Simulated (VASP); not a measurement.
Wanted: the native input for a VASP 6.6.1 run.

```yaml
Task: single point
Functional: PBE
Potentials_or_basis: VASP PAW PBE potentials, release 64 (Ba_sv, Zr_sv, O)
Cutoff: 600 eV
k_mesh: 6 × 6 × 6
Occupations: gaussian, width 0.02 eV
Spin: no spin polarisation
Dipole_correction: no
Further_INCAR_settings: ALGO = Normal; EDIFF = 1e-06; NBANDS = 28
```

The structure of BaZrO3 lies in POSCAR:

```
BaZrO3
1.0
    4.1931639359      0.0000000000      0.0000000000
    0.0000000000      4.1931639359      0.0000000000
    0.0000000000      0.0000000000      4.1931639359
Ba Zr O
1 1 3
Direct
    0.0000000000      0.0000000000      0.0000000000
    0.5000000000      0.5000000000      0.5000000000
    0.5000000000      0.5000000000      0.0000000000
    0.0000000000      0.5000000000      0.5000000000
    0.5000000000      0.0000000000      0.5000000000
```

One way to write it, as run:

INCAR

```
SYSTEM = BaZrO3
ALGO     = Normal         ! electronic algorithm
EDIFF    = 1E-6           ! SCF threshold, eV
ENCUT    = 600            ! plane-wave cutoff, eV
GGA      = PE             ! functional
GGA_COMPAT= .False.      
ISIF     = 2              ! what is computed and relaxed
ISMEAR   = 0              ! smearing method
LASPH    = .True.         ! aspherical terms in the spheres
LCHARG   = .False.        ! write CHGCAR
LREAL    = .False.        ! projectors in reciprocal space
LWAVE    = .False.        ! write WAVECAR
NBANDS   = 28             ! bands
NELM     = 120            ! most SCF steps
PREC     = Accurate       ! precision mode
SIGMA    = 0.02           ! smearing width, eV
```

KPOINTS

```
k-points
0
Gamma
  6 6 6
  0 0 0
```

Potentials or basis: VASP PAW PBE potentials, release 64 (Ba_sv, Zr_sv, O).

Command:

```bash
$ cat potpaw_PBE.64/Ba_sv/POTCAR potpaw_PBE.64/Zr_sv/POTCAR potpaw_PBE.64/O/POTCAR > POTCAR
$ mpirun -np 1 vasp_std > vasp.out
```

It gave:

The pressure is 4.7 GPa and the band gap on the k mesh is 3.19 eV (least direct gap 3.41 eV).

Caveat: the cell stands under pressure; spin-orbit coupling is left out, which moves the levels of the heavy elements.

Wall time 38 s on 1 thread of Intel Xeon 8481C, on a shared host, peak memory 0.23 GiB.
